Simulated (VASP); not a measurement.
# PIr2 in VASP: relaxation of the atoms with LDA

Aim: the relaxation of the atoms of PIr2 with LDA.

Everything below comes from runs of VASP 6.6.1. Logs are shortened: lines on timing, memory, paths and dates and some standing lists are left out, and cuts for length are marked.

**1. The cell of the first run**

The cell holds a slab with vacuum, 9 atoms: a = 3.914 Å, b = 3.914 Å, c = 22.919 Å, α = 90.00°, β = 90.00°, γ = 90.00°.

**2. Relaxation of the atoms, LDA**

File INCAR:

```
PREC = Accurate
ENCUT = 450
EDIFF = 1E-7
ISMEAR = 1
SIGMA = 0.15
LREAL = F
LASPH = T
NELM = 120
ALGO = Normal
ISIF = 2
LWAVE = F
LCHARG = F
LDIPOL = T
IDIPOL = 3
DIPOL = 0.5 0.5 0.510
GGA = CA
IBRION = 2
NSW = 50
EDIFFG = -0.03
GGA_COMPAT = F
NELMIN = 4
NELMDL = -8
```

File KPOINTS:

```
Automatic mesh
0
Gamma
  5 5 1
```

File POSCAR:

```
PIr2
1.0
    3.9138360339      0.0000000000      0.0000000000
    0.0000000000      3.9138360339      0.0000000000
    0.0000000000      0.0000000000     22.9187500000
P Ir
3 6
Direct
    0.0000000000      0.0000000000      0.3490591764
    0.5000000000      0.5000000000      0.4698118353
    0.0000000000      0.0000000000      0.5905644941
    0.0000000000      0.5000000000      0.4094355059
    0.5000000000      0.0000000000      0.4094355059
    0.5000000000      0.0000000000      0.5301881647
    0.0000000000      0.5000000000      0.5301881647
    0.0000000000      0.5000000000      0.6509408236
    0.5000000000      0.0000000000      0.6509408236
```

Potentials or basis: VASP PAW LDA potentials, release 64 (P, Ir).

Command:

```console
> cat potpaw_LDA.64/P/POTCAR potpaw_LDA.64/Ir/POTCAR > POTCAR
> mpirun -np 1 vasp_std > vasp.out
```

OUTCAR:

```text
PREC = Accurate
   ENCUT = 450
   EDIFF = 1E-7
   ISMEAR = 1
   LREAL = F
   LASPH = T
   NELM = 120
   ISIF = 2
   GGA = CA
   IBRION = 2
   NSW = 50
   EDIFFG = -0.03
   NELMIN = 4
   NELMDL = -8

 ion  position               nearest neighbor table
   1  0.000  0.000  0.349-   4 2.40   5 2.40   4 2.40   5 2.40
   2  0.500  0.500  0.470-   4 2.40   5 2.40   6 2.40   7 2.40   5 2.40   6 2.40   4 2.40   7 2.40

   3  0.000  0.000  0.591-   6 2.40   7 2.40   7 2.40   6 2.40   8 2.40   8 2.40   9 2.40   9 2.40

   4  0.000  0.500  0.409-   2 2.40   2 2.40   1 2.40   1 2.40   7 2.77   5 2.77   5 2.77   5 2.77
                             5 2.77
   5  0.500  0.000  0.409-   2 2.40   2 2.40   1 2.40   1 2.40   6 2.77   4 2.77   4 2.77   4 2.77
                             4 2.77
   6  0.500  0.000  0.530-   2 2.40   3 2.40   2 2.40   3 2.40   5 2.77   7 2.77   7 2.77   7 2.77
                             7 2.77   9 2.77
   7  0.000  0.500  0.530-   2 2.40   3 2.40   3 2.40   2 2.40   4 2.77   6 2.77   6 2.77   6 2.77
                             6 2.77   8 2.77
   8  0.000  0.500  0.651-   3 2.40   3 2.40   9 2.77   9 2.77   9 2.77   9 2.77   7 2.77
   9  0.500  0.000  0.651-   3 2.40   3 2.40   8 2.77   8 2.77   8 2.77   8 2.77   6 2.77

  LATTYP: Found a simple tetragonal cell.
 ALAT       =     3.9138360339
 C/A-ratio  =     5.8558278378

  Lattice vectors:

 A1 = (   3.9138360339,   0.0000000000,   0.0000000000)
 A2 = (   0.0000000000,   3.9138360339,   0.0000000000)
 A3 = (   0.0000000000,   0.0000000000,  22.9187500000)

Analysis of symmetry for initial positions (statically):
=====================================================================
 Subroutine PRICEL returns:
 Original cell was already a primitive cell.

 Routine SETGRP: Setting up the symmetry group for a
 simple tetragonal supercell.

 Subroutine GETGRP returns: Found  8 space group operations
 (whereof  8 operations were pure point group operations)
 out of a pool of 16 trial point group operations.

The static configuration has the point symmetry C_4v.

Analysis of symmetry for dynamics (positions and initial velocities):
=====================================================================
 Subroutine PRICEL returns:
 Original cell was already a primitive cell.

 Routine SETGRP: Setting up the symmetry group for a
 simple tetragonal supercell.

 Subroutine GETGRP returns: Found  8 space group operations
 (whereof  8 operations were pure point group operations)
 out of a pool of 16 trial point group operations.

The dynamic configuration has the point symmetry C_4v.

 Subroutine INISYM returns: Found  8 space group operations
 (whereof  8 operations are pure point group operations),
 and found     1 'primitive' translations

----------------------------------------------------------------------------------------

                                     Primitive cell

  volume of cell :     351.0720

  direct lattice vectors                    reciprocal lattice vectors
     3.913836034  0.000000000  0.000000000     0.255503805  0.000000000  0.000000000
     0.000000000  3.913836034  0.000000000     0.000000000  0.255503805  0.000000000
     0.000000000  0.000000000 22.918750000     0.000000000  0.000000000  0.043632397

  length of vectors
     3.913836034  3.913836034 22.918750000     0.255503805  0.255503805  0.043632397

  position of ions in fractional coordinates (direct lattice)
     0.000000000  0.000000000  0.349059176
     0.500000000  0.500000000  0.469811835
     0.000000000  0.000000000  0.590564494
     0.000000000  0.500000000  0.409435506
     0.500000000  0.000000000  0.409435506
     0.500000000  0.000000000  0.530188165
     0.000000000  0.500000000  0.530188165
     0.000000000  0.500000000  0.650940824
     0.500000000  0.000000000  0.650940824

  ion indices of the primitive-cell ions
   primitive index   ion index
                 1           1
                 2           2
                 3           3
                 4           4
                 5           5
                 6           6
                 7           7
                 8           8
                 9           9

----------------------------------------------------------------------------------------

 KPOINTS: Automatic mesh

Automatic generation of k-mesh.
 Grid dimensions read from file:
 generate k-points for:    5    5    1

 Generating k-lattice:

  Cartesian coordinates                     Fractional coordinates (reciprocal lattice)
     0.051100761  0.000000000  0.000000000     0.200000000  0.000000000  0.000000000
     0.000000000  0.051100761  0.000000000     0.000000000  0.200000000  0.000000000
     0.000000000  0.000000000  0.043632397     0.000000000  0.000000000  1.000000000

  Length of vectors
     0.051100761  0.051100761  0.043632397

  Shift w.r.t. Gamma in fractional coordinates (k-lattice)
     0.000000000  0.000000000  0.000000000

 Subroutine IBZKPT returns following result:
 ===========================================

 Found      6 irreducible k-points:

 Following reciprocal coordinates:
            Coordinates               Weight
  0.000000  0.000000  0.000000      1.000000
  0.200000  0.000000  0.000000      4.000000
  0.400000  0.000000  0.000000      4.000000
  0.200000  0.200000  0.000000      4.000000
  0.400000  0.200000  0.000000      8.000000
  0.400000  0.400000  0.000000      4.000000
   k-points           NKPTS =      6   k-points in BZ     NKDIM =      6   number of bands    NBANDS=     41
   number of dos      NEDOS =    301   number of ions     NIONS =      9
   total plane-waves  NPLWV = 125440
   dimension x,y,z NGX =    28 NGY =   28 NGZ =  160
   dimension x,y,z NGXF=    56 NGYF=   56 NGZF=  320
   ions per type =               3   6
   NGX,Y,Z   is equivalent  to a cutoff of  11.89, 11.89, 11.61 a.u.
   NGXF,Y,Z  is equivalent  to a cutoff of  23.79, 23.79, 23.21 a.u.
 SYSTEM =  unknown system
   PREC   = accura    normal or accurate (medium, high low for compatibility)
   ISTART =      0    job   : 0-new  1-cont  2-samecut
   ICHARG =      2    charge: 1-file 2-atom 10-const
   ISPIN  =      1    spin polarized calculation?
   LNONCOLLINEAR =      F non collinear calculations
   LSORBIT =      F    spin-orbit coupling
   LASPH  =      T    aspherical Exc in radial PAW
   ENCUT  =  450.0 eV  33.07 Ry    5.75 a.u.   6.77  6.77 39.64*2*pi/ulx,y,z
   NELM   =    120;   NELMIN=  4; NELMDL= -8     # of ELM steps
   EDIFF  = 0.1E-06   stopping-criterion for ELM
   LREAL  =      F    real-space projection
   EDIFFG = -.3E-01   stopping-criterion for IOM
   NSW    =     50    number of steps for IOM
   IBRION =      2    ionic relax: 0-MD 1-quasi-New 2-CG
   NFREE  =      1    steps in history (QN), initial steepest desc. (CG)
   ISIF   =      2    stress and relaxation
   ISYM   =      2    0-nonsym 1-usesym 2-fastsym
   POTIM  = 0.5000    time-step for ionic-motion
   TEBEG  =    0.0;   TEEND  =   0.0 temperature during run
   PSTRESS=    0.0 pullay stress
   NELECT =      69.0000    total number of electrons
   NUPDOWN=      -1.0000    fix difference up-down
   EMIN   =  10.00;   EMAX   =-10.00  energy-range for DOS
   EFERMI =   0.00;   METHOD = LEGACY
   ISMEAR =     1;   SIGMA  =   0.15  broadening in eV -4-tet -1-fermi 0-gaus
   EFERMI_NEDOS =   21; number of points for ismear=-14 and -15
   IALGO  =     38    algorithm
   IMIX   =      4    mixing-type and parameters
     AMIX     =   0.40;   BMIX     =  1.00
     AMIX_MAG =   1.60;   BMIX_MAG =  1.00
  volume/ion in A,a.u.               =      39.01       263.24
  Fermi-wavevector in a.u.,A,eV,Ry     =   0.951829  1.798697 12.326597  0.905979
  Thomas-Fermi vector in A             =   2.080336
   LORBIT       =      0    0 simple, 1 ext, 2 COOP (PROOUT), +10 PAW based schemes
   GGA     = CA    functional components
   LHFCALC =     F    Hartree Fock is set to
   AEXX    =    0.0000 exact exchange contribution
   IVDW    =     0    specifies the selected vdW correction
   LEPSILON=     F    determine dielectric tensor
   LRPA    =     F    only Hartree local field effects (RPA)
 conjugate gradient relaxation of ions
 non-spin polarized calculation
 Methfessel and Paxton  Order N= 1 SIGMA  =   0.15
  energy-cutoff  :      450.00
  volume of cell :      351.07
 maximum number of plane-waves:      7655
 NGX is ok and might be reduce to    28

 dipolmoment           0.000000      0.000000     -0.012920 electrons x Angstroem

--------------------------------------- Ionic step        1  -------------------------------------------

 number of electron      69.0000015 magnetization

 Free energy of the ion-electron system (eV)
  ---------------------------------------------------
  ext. energy  EPLUGINS =         0.00000000
  ---------------------------------------------------
  free energy    TOTEN  =       -78.92509722 eV

  energy without entropy =      -78.93306068  energy(sigma->0) =      -78.92775170

------------------------ aborting loop because EDIFF is reached ----------------------------------------

  FORCE on cell =-STRESS in cart. coord.  units (eV):
  Direction    XX          YY          ZZ          XY          YZ          ZX
  --------------------------------------------------------------------------------------
  -------------------------------------------------------------------------------------
  Total      -10.5364106    -10.5364106     -8.7129321      0.0000000      0.0000000      0.0000000
  in kB      -48.0847197    -48.0847197    -39.7629622      0.0000000      0.0000000      0.0000000
  external PRESSURE =     -45.3108006 kB  Pullay stress =       0.0000000 kB
[... 329 lines left out ...]
  energy  without entropy=      -79.2141109936  energy(sigma->0) =      -79.21644530

--------------------------------------- Ionic step        9  -------------------------------------------

 number of electron      69.0000013 magnetization

 dipolmoment           0.000000      0.000000      0.046330 electrons x Angstroem

 Free energy of the ion-electron system (eV)
  ---------------------------------------------------
  ext. energy  EPLUGINS =         0.00000000
  ---------------------------------------------------
  free energy    TOTEN  =       -79.21786074 eV

  energy without entropy =      -79.21450219  energy(sigma->0) =      -79.21674122

 E-fermi :   0.2081     XC(G=0):  -5.6119

 val. band max:        0.1760716709   @ k =   0.2000   0.2000   0.0000
 cond. band min:       0.2846523484   @ k =   0.4000   0.4000   0.0000
 fundamental gap:      0.1085806775
 Fermi energy:         0.2081356526

 k-point     1 :       0.0000    0.0000    0.0000
  band No.  band energies     occupation
      1     -14.0813      2.00000
      2     -13.1599      2.00000
      3     -11.9663      2.00000
      4      -8.6914      2.00000
      5      -8.0103      2.00000
      6      -7.2090      2.00000
[... 253 lines left out ...]
     40       1.7630     -0.00000
     41       1.7786     -0.00000

------------------------ aborting loop because EDIFF is reached ----------------------------------------

 vacuum level on the upper side and lower side of the slab       (xc-potential included)         0.189        -0.347

  FORCE on cell =-STRESS in cart. coord.  units (eV):
  Direction    XX          YY          ZZ          XY          YZ          ZX
  --------------------------------------------------------------------------------------
  -------------------------------------------------------------------------------------
  Total       -6.0242676     -6.0242676     -0.2372539      0.0000000      0.0000000      0.0000000
  in kB      -27.4927799    -27.4927799     -1.0827490      0.0000000      0.0000000      0.0000000
  external PRESSURE =     -18.6894363 kB  Pullay stress =       0.0000000 kB

 VOLUME and BASIS-vectors are now :
 -----------------------------------------------------------------------------
  energy-cutoff  :      450.00
  volume of cell :      351.07
      direct lattice vectors                 reciprocal lattice vectors
     3.913836034  0.000000000  0.000000000     0.255503805  0.000000000  0.000000000
     0.000000000  3.913836034  0.000000000     0.000000000  0.255503805  0.000000000
     0.000000000  0.000000000 22.918750000     0.000000000  0.000000000  0.043632397
[... 15 lines left out ...]
  FREE ENERGIE OF THE ION-ELECTRON SYSTEM (eV)
  ---------------------------------------------------
  free  energy   TOTEN  =       -79.2178607387 eV

  energy  without entropy=      -79.2145021873  energy(sigma->0) =      -79.21674122

 reached required accuracy - stopping structural energy minimisation

 vacuum level on the upper side and lower side of the slab         5.736         5.179
```

It took 21 min on 1 thread of Oxide Virtual Turin-like, shared host; peak memory 0.27 GiB.

What came out:

| Property | Result |
| --- | --- |
| Free energy | -79.2179 eV |
| Energy gained by relaxing | 32.5 meV/atom |
| Ionic steps | 9 |
| Largest force after relaxing | 0.030 eV/Å |
| Band gap on the k mesh | zero (an odd number of electrons rules out a gap without spin polarisation) |

Forces in eV/Å, atoms in the order of the input:
```
P    0.000  0.000  0.030
P    0.000  0.000  0.000
P    0.000  0.000  0.018
Ir   0.000  0.000  0.004
Ir   0.000  0.000  0.004
Ir   0.000  0.000 -0.017
Ir   0.000  0.000 -0.017
Ir   0.000  0.000 -0.011
Ir   0.000  0.000 -0.011
```

The path:
| step | energy change (eV) | largest force (eV/Å) | pressure (GPa) |
| --- | --- | --- | --- |
| 1 | 0.0000 | 2.0193 | -4.53 |
| 2 | -0.2287 | 0.7049 | -3.32 |
| 3 | -0.2344 | 0.5035 | -3.06 |
| 4 | -0.2721 | 0.2960 | -2.56 |
| 5 | -0.2796 | 0.4067 | -2.20 |
| 6 | -0.2908 | 0.1149 | -2.03 |
| 7 | -0.2914 | 0.1171 | -1.98 |
| 8 | -0.2925 | 0.0750 | -1.82 |
| 9 | -0.2928 | 0.0295 | -1.87 |

Final structure:
```
CELL_PARAMETERS angstrom
3.91384 0.00000 0.00000
0.00000 3.91384 0.00000
0.00000 0.00000 22.91875
ATOMIC_POSITIONS crystal
P 0.00000 0.00000 0.35678
P 0.50000 0.50000 0.46984
P 0.00000 0.00000 0.59083
Ir 0.00000 0.50000 0.40976
Ir 0.50000 0.00000 0.40976
Ir 0.50000 0.00000 0.52988
Ir 0.00000 0.50000 0.52988
Ir 0.00000 0.50000 0.64692
Ir 0.50000 0.00000 0.64692
```

Levels at points of the mesh, in eV from the Fermi level:
```csv
k point,band 32,band 33,band 34,band 35,band 36,band 37
"(0.00, 0.00, 0.00)",0.28,0.33,0.66,1.19,1.36,1.49
```

Caveat: spin-orbit coupling is left out, which moves the levels of the heavy elements.

The gap in the log of VASP goes by the Fermi energy; the results here count the filled bands.